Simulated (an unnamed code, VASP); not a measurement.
## CF2: VASP beside the unnamed code

```
C F
1.0
     6.50949    0.00000    0.00000
     0.00000    5.25642    0.00000
     0.00000    0.00000   25.37134
C F
1 2
Direct
  0.24996 0.21339 0.62028
  0.41809 0.17095 0.65226
  0.08177 0.17101 0.65224
```

Alike in both runs: task single point; functional PBE; dispersion D3(BJ); k mesh 3 × 3 × 1; occupations gaussian, width 0.05 eV; no spin polarisation.

|  | VASP | unnamed code |
| --- | --- | --- |
| version | VASP 6.6.1 | unnamed code |
| potentials or method | VASP PAW PBE potentials, release 64 (C, F) | scalar-relativistic, plane waves, PAW |
| plane-wave cutoff (eV) | 520 | 420 |
| valence electrons in the cell | 18 | 18 |

The unnamed code gave:

| Item | Value |
| --- | --- |
| gap on the k mesh at the Fermi level (eV) | 3.44 |
| least direct gap on the mesh (eV) | 3.44 |
| rms of the force components (eV/Å) | 1.260 |

**Question.** What did VASP give for the same quantities?

**Answer.** gap on the k mesh at the Fermi level (eV): 3.43; least direct gap on the mesh (eV): 3.43; rms of the force components (eV/Å): 1.029.

Atom by atom the forces differ by 0.233 eV/Å (rms over components).

Cost of the runs:

|  | VASP | unnamed code |
| --- | --- | --- |
| wall time | not given | 0.83 s |
| run on | 1 core | 8 threads |
| processor | AMD EPYC (Zen 4) | Intel Xeon 6975P-C (Granite Rapids) |
| launch command | `mpirun -np 1 vasp_std > vasp.out` | `dft run input.yaml --threads 8 --pin off --max-ram 20480MiB --backend cpu --events-out ev --progress --plain --runs-dir out` |

Each time is that of a single run on a shared host, so it is rough. A run may also have computed things that aren't shown. The unnamed code was a development build.
